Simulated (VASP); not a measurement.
# Sr (Im-3m) in VASP: a series of runs

Sr is run at these levels: PBEsol; tasks: single point, relaxation of cell and atoms.

Everything below comes from runs of VASP 6.6.1. Logs are shortened: lines on timing, memory, paths and dates and some standing lists are left out, and cuts for length are marked.

### 1 The cell of the first run

The structure is cubic, space group Im-3m (No. 229). The conventional cell has a = 4.637 Å, b = 4.637 Å, c = 4.637 Å, α = 90.00°, β = 90.00°, γ = 90.00°. Sr (site symmetry m-3m) has 14 Sr at 4.02 to 4.64 Å within 5.3 Å.

This isn't the form of Sr at room conditions, which is fcc.

### 2 Single point, PBEsol

INCAR reads:

```
PREC     = Accurate       # precision mode
ENCUT    = 520            # plane-wave cutoff, eV
EDIFF    = 1E-7           # SCF threshold, eV
ISMEAR   = -1             # smearing method
SIGMA    = 0.05           # smearing width, eV
LREAL    = F              # projectors in reciprocal space
LASPH    = T              # aspherical terms in the spheres
NELM     = 80             # most SCF steps
ALGO     = Normal         # electronic algorithm
ISIF     = 2              # what is computed and relaxed
LWAVE    = F              # write WAVECAR
LCHARG   = F              # write CHGCAR
GGA      = PS             # functional
NBANDS   = 11             # bands
```

KPOINTS reads:

```
regular mesh
0
Gamma
  12 12 12
```

POSCAR reads:

```
Sr
1.0
   -2.3186753838      2.3186753838      2.3186753838
    2.3186753838     -2.3186753838      2.3186753838
    2.3186753838      2.3186753838     -2.3186753838
Sr
1
Direct
    0.0000000000      0.0000000000      0.0000000000
```

Potentials or basis: VASP PAW PBE potentials, release 64 (Sr_sv).

The run is started by

```bash
> cat potpaw_PBE.64/Sr_sv/POTCAR > POTCAR
> mpirun -np 1 vasp_std > vasp.out
```

OUTCAR:

```text
PREC = Accurate
   ENCUT = 520
   EDIFF = 1E-7
   ISMEAR = -1
   LREAL = F
   LASPH = T
   NELM = 80
   ISIF = 2
   GGA = PS

 ion  position               nearest neighbor table
   1  0.000  0.000  0.000-

  LATTYP: Found a body centered cubic cell.
 ALAT       =     4.6373507676

  Lattice vectors:

 A1 = (  -2.3186753838,   2.3186753838,   2.3186753838)
 A2 = (   2.3186753838,  -2.3186753838,   2.3186753838)
 A3 = (   2.3186753838,   2.3186753838,  -2.3186753838)

Analysis of symmetry for initial positions (statically):
=====================================================================
 Subroutine PRICEL returns:
 Original cell was already a primitive cell.

 Routine SETGRP: Setting up the symmetry group for a
 body centered cubic supercell.

 Subroutine GETGRP returns: Found 48 space group operations
 (whereof 48 operations were pure point group operations)
 out of a pool of 48 trial point group operations.

The static configuration has the point symmetry O_h .

Analysis of symmetry for dynamics (positions and initial velocities):
=====================================================================
 Subroutine PRICEL returns:
 Original cell was already a primitive cell.

 Routine SETGRP: Setting up the symmetry group for a
 body centered cubic supercell.

 Subroutine GETGRP returns: Found 48 space group operations
 (whereof 48 operations were pure point group operations)
 out of a pool of 48 trial point group operations.

The dynamic configuration has the point symmetry O_h .

 Subroutine INISYM returns: Found 48 space group operations
 (whereof 48 operations are pure point group operations),
 and found     1 'primitive' translations

----------------------------------------------------------------------------------------

                                     Primitive cell

  volume of cell :      49.8632

  direct lattice vectors                    reciprocal lattice vectors
    -2.318675384  2.318675384  2.318675384     0.000000000  0.215640362  0.215640362
     2.318675384 -2.318675384  2.318675384     0.215640362  0.000000000  0.215640362
     2.318675384  2.318675384 -2.318675384     0.215640362  0.215640362  0.000000000

  length of vectors
     4.016063571  4.016063571  4.016063571     0.304961525  0.304961525  0.304961525

  position of ions in fractional coordinates (direct lattice)
     0.000000000  0.000000000  0.000000000

  ion indices of the primitive-cell ions
   primitive index   ion index
                 1           1

----------------------------------------------------------------------------------------

 KPOINTS: regular mesh

Automatic generation of k-mesh.
 Grid dimensions read from file:
 generate k-points for:   12   12   12

 Generating k-lattice:

  Cartesian coordinates                     Fractional coordinates (reciprocal lattice)
     0.000000000  0.017970030  0.017970030     0.083333333  0.000000000  0.000000000
     0.017970030  0.000000000  0.017970030     0.000000000  0.083333333  0.000000000
     0.017970030  0.017970030  0.000000000     0.000000000  0.000000000  0.083333333

  Length of vectors
     0.025413460  0.025413460  0.025413460

  Shift w.r.t. Gamma in fractional coordinates (k-lattice)
     0.000000000  0.000000000  0.000000000

 Subroutine IBZKPT returns following result:
 ===========================================

 Found     72 irreducible k-points:

 Following reciprocal coordinates:
            Coordinates               Weight
  0.000000  0.000000  0.000000      1.000000
  0.083333  0.000000  0.000000     12.000000
  0.166667  0.000000  0.000000     12.000000
  0.250000  0.000000  0.000000     12.000000
  0.333333  0.000000  0.000000     12.000000
  0.416667  0.000000  0.000000     12.000000
[... 16 lines left out ...]
  0.333333  0.083333  0.083333     24.000000
  0.416667  0.083333  0.083333     12.000000
 [... further k-points ...]
   k-points           NKPTS =     72   k-points in BZ     NKDIM =     72   number of bands    NBANDS=     11
   number of dos      NEDOS =    301   number of ions     NIONS =      1
   total plane-waves  NPLWV =  27000
   dimension x,y,z NGX =    30 NGY =   30 NGZ =   30
   dimension x,y,z NGXF=    60 NGYF=   60 NGZF=   60
   ions per type =               1
   NGX,Y,Z   is equivalent  to a cutoff of  12.42, 12.42, 12.42 a.u.
   NGXF,Y,Z  is equivalent  to a cutoff of  24.84, 24.84, 24.84 a.u.
 SYSTEM =  unknown system
   PREC   = accura    normal or accurate (medium, high low for compatibility)
   ISTART =      0    job   : 0-new  1-cont  2-samecut
   ICHARG =      2    charge: 1-file 2-atom 10-const
   ISPIN  =      1    spin polarized calculation?
   LNONCOLLINEAR =      F non collinear calculations
   LSORBIT =      F    spin-orbit coupling
   LASPH  =      T    aspherical Exc in radial PAW
   ENCUT  =  520.0 eV  38.22 Ry    6.18 a.u.   7.47  7.47  7.47*2*pi/ulx,y,z
   NELM   =     80;   NELMIN=  2; NELMDL= -5     # of ELM steps
   EDIFF  = 0.1E-06   stopping-criterion for ELM
   LREAL  =      F    real-space projection
   EDIFFG = 0.1E-05   stopping-criterion for IOM
   NSW    =      0    number of steps for IOM
   IBRION =     -1    ionic relax: 0-MD 1-quasi-New 2-CG
   NFREE  =      0    steps in history (QN), initial steepest desc. (CG)
   ISIF   =      2    stress and relaxation
   ISYM   =      2    0-nonsym 1-usesym 2-fastsym
   POTIM  = 0.5000    time-step for ionic-motion
   TEBEG  =    0.0;   TEEND  =   0.0 temperature during run
   PSTRESS=    0.0 pullay stress
   NELECT =      10.0000    total number of electrons
   NUPDOWN=      -1.0000    fix difference up-down
   EMIN   =  10.00;   EMAX   =-10.00  energy-range for DOS
   EFERMI =   0.00;   METHOD = LEGACY
   ISMEAR =    -1;   SIGMA  =   0.05  broadening in eV -4-tet -1-fermi 0-gaus
   EFERMI_NEDOS =   21; number of points for ismear=-14 and -15
   IALGO  =     38    algorithm
   IMIX   =      4    mixing-type and parameters
     AMIX     =   0.40;   BMIX     =  1.00
     AMIX_MAG =   1.60;   BMIX_MAG =  1.00
  volume/ion in A,a.u.               =      49.86       336.49
  Fermi-wavevector in a.u.,A,eV,Ry     =   0.958256  1.810841 12.493612  0.918255
  Thomas-Fermi vector in A             =   2.087347
   LORBIT       =      0    0 simple, 1 ext, 2 COOP (PROOUT), +10 PAW based schemes
   GGA     = PS    functional components
   LHFCALC =     F    Hartree Fock is set to
   AEXX    =    0.0000 exact exchange contribution
   IVDW    =     0    specifies the selected vdW correction
   LEPSILON=     F    determine dielectric tensor
   LRPA    =     F    only Hartree local field effects (RPA)
 non-spin polarized calculation
  energy-cutoff  :      520.00
  volume of cell :       49.86
 maximum number of plane-waves:      1409
 NGX is ok and might be reduce to    30

 number of electron      10.0000000 magnetization

 Free energy of the ion-electron system (eV)
  ---------------------------------------------------
  ext. energy  EPLUGINS =         0.00000000
  ---------------------------------------------------
  free energy    TOTEN  =        -1.84036908 eV

  energy without entropy =       -1.83163416  energy(sigma->0) =       -1.83600162

 E-fermi :   1.8220     XC(G=0):  -7.7399

 val. band max:        1.7984923017   @ k =   0.3333   0.2500   0.0833
 cond. band min:       1.8232927768   @ k =  -0.4167  -0.4167   0.2500
 fundamental gap:      0.0248004751
 Fermi energy:         1.8219668188

 k-point     1 :       0.0000    0.0000    0.0000
  band No.  band energies     occupation
      1     -34.5062      2.00000
      2     -16.3834      2.00000
      3     -16.3834      2.00000
      4     -16.3834      2.00000
      5      -1.9643      2.00000
      6       4.3119      0.00000
      7       4.3119      0.00000
      8       4.3119      0.00000
      9       5.7748      0.00000
     10       5.7748      0.00000
     11      10.2960      0.00000

 k-point     2 :       0.0833    0.0000    0.0000
  band No.  band energies     occupation
      1     -34.5046      2.00000
      2     -16.4032      2.00000
      3     -16.3897      2.00000
      4     -16.3835      2.00000
      5      -1.8336      2.00000
      6       4.1939      0.00000
      7       4.2306      0.00000
      8       4.4407      0.00000
      9       5.5977      0.00000
     10       5.7663      0.00000
     11      10.4390      0.00000

 k-point     3 :       0.1667    0.0000    0.0000
  band No.  band energies     occupation
      1     -34.5001      2.00000
      2     -16.4566      2.00000
      3     -16.4068      2.00000
      4     -16.3836      2.00000
      5      -1.4563      2.00000
      6       3.8830      0.00000
      7       3.9067      0.00000
      8       4.8217      0.00000
      9       5.4296      0.00000
     10       5.7686      0.00000
     11      10.6358      0.00000

 k-point     4 :       0.2500    0.0000    0.0000
  band No.  band energies     occupation
      1     -34.4940      2.00000
      2     -16.5282      2.00000
      3     -16.4300      2.00000
      4     -16.3838      2.00000
      5      -0.8785      2.00000
      6       3.3245      0.00000
      7       3.5742      0.00000
      8       5.4371      0.00000
      9       5.5084      0.00000
     10       5.8342      0.00000
     11      10.1964      0.00000
[... 239 lines left out ...]
 k-point    22 :       0.2500    0.0833    0.0833
  band No.  band energies     occupation
      1     -34.4868      2.00000
      2     -16.6003      2.00000
      3     -16.4539      2.00000
      4     -16.4009      2.00000
      5       0.0394      2.00000
      6       2.7162      0.00000
      7       3.0503      0.00000
      8       5.7832      0.00000
      9       6.0910      0.00000
     10       6.5201      0.00000
     11       9.0011      0.00000

 k-point    23 :       0.3333    0.0833    0.0833
  band No.  band energies     occupation
      1     -34.4829      2.00000
      2     -16.6349      2.00000
      3     -16.4785      2.00000
      4     -16.4021      2.00000
      5       0.7026      2.00000
      6       2.3547      0.00005
      7       2.8915      0.00000
      8       5.7989      0.00000
      9       6.2740      0.00000
     10       7.2185      0.00000
     11       8.1748      0.00000

 k-point    24 :       0.4167    0.0833    0.0833
  band No.  band energies     occupation
      1     -34.4814      2.00000
      2     -16.6471      2.00000
      3     -16.4878      2.00000
      4     -16.4026      2.00000
      5       1.0246      2.00000
      6       2.1864      0.00137
      7       2.8379      0.00000
      8       5.7360      0.00000
      9       6.3608      0.00000
     10       7.5745      0.00000
     11       7.9236      0.00000

 [... further k-points ...]

------------------------ aborting loop because EDIFF is reached ----------------------------------------

  FORCE on cell =-STRESS in cart. coord.  units (eV):
  Direction    XX          YY          ZZ          XY          YZ          ZX
  --------------------------------------------------------------------------------------
  -------------------------------------------------------------------------------------
  Total        0.0922926      0.0922926      0.0922926      0.0000000      0.0000000     -0.0000000
  in kB        2.9654992      2.9654992      2.9654992      0.0000000      0.0000000     -0.0000000
  external PRESSURE =       2.9654992 kB  Pullay stress =       0.0000000 kB

 VOLUME and BASIS-vectors are now :
 -----------------------------------------------------------------------------
  energy-cutoff  :      520.00
  volume of cell :       49.86
      direct lattice vectors                 reciprocal lattice vectors
    -2.318675384  2.318675384  2.318675384     0.000000000  0.215640362  0.215640362
     2.318675384 -2.318675384  2.318675384     0.215640362  0.000000000  0.215640362
     2.318675384  2.318675384 -2.318675384     0.215640362  0.215640362  0.000000000

 POSITION                                       TOTAL-FORCE (eV/Angst)
 -----------------------------------------------------------------------------------
      0.00000      0.00000      0.00000         0.000000      0.000000      0.000000
 -----------------------------------------------------------------------------------
    total drift:                               -0.000000     -0.000000      0.000000

  FREE ENERGIE OF THE ION-ELECTRON SYSTEM (eV)
  ---------------------------------------------------
  free  energy   TOTEN  =        -1.8403690815 eV

  energy  without entropy=       -1.8316341570  energy(sigma->0) =       -1.83600162
```

It took 23 s on 1 thread of Intel Xeon (Emerald Rapids), shared host; peak memory 0.19 GiB.

What came out:

```yaml
Free_energy: -1.8404 eV
Pressure: 0.3 GPa
Band_gap_on_the_k_mesh: zero (bands 5 and 6 overlap by 0.64 eV)
```

Caveat: the PAW data sets were made with another functional, which shifts forces and pressure a little.

[end of part 1 of 2]

The gap in the log of VASP goes by the Fermi energy; the results here count the filled bands.